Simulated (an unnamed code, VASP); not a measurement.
**GaHgS in VASP and in the unnamed code**

```
Ga Hg S
1.0
     3.54743   -0.00029    0.00145
    -0.00031    3.54561    0.00013
     0.00390    0.00062   11.78866
Ga Hg S
2 2 2
Direct
  0.49450 0.49842 0.99992
  0.50497 0.50138 0.49994
  0.49979 0.49978 0.25010
  0.50023 0.50033 0.74997
  0.99608 0.99893 0.99997
  0.00442 0.00116 0.50009
```

Change from the starting cell: cell x2, atoms moved at random (sigma 0.15 Å) and cell strained at random (1.5 %), then relaxed without symmetry.

Alike in both runs: functional PBE; k mesh 6 × 6 × 2; occupations gaussian, width 0.2 eV; no spin polarisation.

The unnamed code relaxed the structure, and its values are those at the end. VASP's run is a single point on that final structure, the one shown.

|  | VASP | unnamed code |
| --- | --- | --- |
| version | VASP 6.6.1 | unnamed code |
| potentials or method | VASP PAW PBE potentials, release 64 (Ga_d, Hg, S), cutoff 520 eV | scalar-relativistic, plane waves, PAW |
| valence electrons in the cell | 62 | 78 |

The unnamed code gave:

```
gap on the k mesh at the Fermi level (eV) : none
pressure (GPa)                            : 0.0
rms of the force components (eV/Å)        : 0.003
```

Task: Which values does VASP return?

Result: gap on the k mesh at the Fermi level (eV): none; pressure (GPa): 0.0; rms of the force components (eV/Å): 0.004.

A gap of «none» marks a metal or a gap that the smearing closes. With one functional, cell and mesh, what is left measures potentials, basis and numerics. VASP's potentials hold 62 valence electrons a cell and the unnamed code's 78, so a difference there can come from the potentials and not from the codes.

Spin-orbit coupling is off throughout.

Cost of the runs:

- unnamed code: 159 s of wall time on 1 thread of an Arm Neoverse V1, started by `dft run input.yaml --threads 1 --pin off --max-ram 2048MiB --backend cpu --events-out ev --progress --plain --runs-dir out`.

Each run was timed once on a shared host, so it is rough. The unnamed code's time covers its whole relaxation, of 6 steps. The unnamed code was a development build.
